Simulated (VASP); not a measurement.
The system is PbSeS, a slab with vacuum.

```
CELL_PARAMETERS angstrom
3.89399 0.00000 0.00000
-1.94699 3.37229 0.00000
0.00000 0.00000 30.13158
ATOMIC_POSITIONS crystal
Pb 0.00000 0.00000 0.30042
S 0.33333 0.66667 0.35051
Se 0.66667 0.33333 0.24514
```

Base run:

```yaml
Program: VASP 6.6.1
Functional: r2SCAN
Potentials_or_basis: VASP PAW PBE potentials, release 64 (Pb_d, S, Se)
Cutoff: 520 eV
k_mesh: 12 × 12 × 1
Occupations: gaussian, width 0.01 eV
Spin: no spin polarisation
```

Its results: band gap on the k mesh 0.45 eV, indirect (least direct gap 0.78 eV); largest force 0.015 eV/Å.

Problem. The run is repeated on the same cell with these changes: functional from r2SCAN to PBE. What comes out?

Solution. Band gap on the k mesh 0.29 eV, indirect (least direct gap 0.61 eV); largest force 0.288 eV/Å.

r2SCAN gives the wider gap, since meta-GGAs in the generalised Kohn-Sham scheme recover part of the derivative discontinuity.

Caveats: spin-orbit coupling is left out, which moves the levels of the heavy elements; the PAW data sets were made with another functional, which shifts forces and pressure a little (some runs).

A k mesh can miss the band edges.

Wall-clock times with 3 atoms in the input: PBE single point, 8.4 min; r2SCAN single point, 27 min. They ran on one MPI rank of Intel Xeon Platinum 8259CL (Skylake/Cascade Lake). Launch command: `mpirun -np 1 vasp_std > vasp.out`. The times give a sense of scale, and aren't a controlled comparison. The hosts were shared with other jobs, which can slow a run.
